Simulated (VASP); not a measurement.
A run of VASP 6.6.1:

INCAR

```
ALGO     = Normal         # electronic algorithm
EDIFF    = 1E-6           # SCF threshold, eV
EDIFFG   = -0.003         # ionic threshold
ENCUT    = 520            # plane-wave cutoff, eV
GGA      = PS             # functional
IBRION   = 2              # ionic algorithm
ISIF     = 2              # what is computed and relaxed
ISMEAR   = 0              # smearing method
LASPH    = T              # aspherical terms in the spheres
LCHARG   = F              # write CHGCAR
LREAL    = F              # projectors in reciprocal space
LWAVE    = F              # write WAVECAR
NELM     = 100            # most SCF steps
NSW      = 80             # ionic steps
PREC     = Accurate       # precision mode
SIGMA    = 0.05           # smearing width, eV
```

File KPOINTS:

```
k-points
0
Gamma
  12 12 1
```

The input POSCAR:

```
Te2Mo
1.0
    3.5182000000      0.0000000000      0.0000000000
   -1.7591000000      3.0468505756      0.0000000000
    0.0000000000      0.0000000000     18.0000000000
Mo Te
1 2
Direct
    0.0000000000      0.0000000000      0.5000000000
    0.3333330000      0.6666670000      0.6005560000
    0.3333330000      0.6666670000      0.3994440000
```

Potentials or basis: VASP PAW PBE potentials, release 64 (Mo_sv, Te).

Launch:

```console
$ cat potpaw_PBE.64/Mo_sv/POTCAR potpaw_PBE.64/Te/POTCAR > POTCAR
$ mpirun -np 1 vasp_std > vasp.out
```

Hardware: 1 thread of Intel(R) Xeon(R) Processor (Emerald Rapids) (shared host).

Problem. Estimate the wall time of this run.

Solution. Wall time 2.4 min on 1 thread of Intel(R) Xeon(R) Processor (Emerald Rapids), with other jobs on the host, peak memory 0.37 GiB. Counts: scf iterations 33, k points 19, ion steps 3.
